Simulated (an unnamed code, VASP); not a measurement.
## HO: VASP beside the unnamed code

INCAR

```
ALGO = Normal
EDIFF = 1E-6
ENCUT = 600
GGA = PE
GGA_COMPAT = F
ISIF = 2
ISMEAR = -1
LASPH = T
LCHARG = F
LREAL = F
LWAVE = F
NBANDS = 10
NELM = 120
PREC = Accurate
SIGMA = 0.1
```

The input KPOINTS:

```
k-points
0
Gamma
  15 15 15
```

POSCAR

```
HO
1.0
    0.0000000000      1.9030770000      1.9030770000
    1.9030770000      0.0000000000      1.9030770000
    1.9030770000      1.9030770000      0.0000000000
O H
1 1
Direct
    0.5000000000      0.5000000000      0.5000000000
    0.0000000000      0.0000000000      0.0000000000
```

Input for the unnamed code:

```yaml
crystal:
  lattice:
    - [0.0, 1.903077, 1.903077]
    - [1.903077, 0.0, 1.903077]
    - [1.903077, 1.903077, 0.0]
  atoms:
    - { symbol: O, position: [0.5, 0.5, 0.5] }
    - { symbol: H, position: [0.0, 0.0, 0.0] }
  symmetry: { tolerance: 0.0003 }
kpoints:
  mp_grid: { grid: [15, 15, 15], shift: [0, 0, 0] }
  band_path:
    path:
      - [0.0, 0.0, 0.0]
      - [0.5, 0.0, 0.5]
      - [0.625, 0.25, 0.625]
      - [0.375, 0.375, 0.75]
      - [0.0, 0.0, 0.0]
      - [0.5, 0.5, 0.5]
      - [0.5, 0.25, 0.75]
      - [0.5, 0.0, 0.5]
    npoints: 8
magnetization:
  spin_polarized: false
scf:
  occupations: { method: fermi_dirac }
  lower_state_search: "off"
  max_iter: 200
hamiltonian:
  pseudopotentials: { kind: paw }
  xc: pbe
basis:
  ecutwfc: 420
  fft_grid_basis: typed
output:
  forces: true
  stress: true
  eigenvalues: true
  bader: true
  populations: true
  elf: true
  write_potential: true
  volumetric_format: npy
  dos:
    e_range: [-12, 8]
    de: 0.05
    projected: { site_lists: { H: [H], O: [O] } }
checkpoint:
  read: saved_state
```

Alike in both runs: task single point; functional PBE; k mesh 15 × 15 × 15; no spin polarisation.

```csv
,VASP,unnamed code
version,VASP 6.6.1,unnamed code
potentials or method,"VASP PAW PBE potentials, release 64 (O, H)",PAW plane waves
plane-wave cutoff (eV),600,420
occupations,"fermi-dirac, width 0.1 eV",fermi-dirac
valence electrons in the cell,7,7
```

The unnamed code gave:

```
pressure (GPa) : -26.4
```

**Question.** Which values does VASP return?

**Answer.** Pressure (GPa): -26.7.
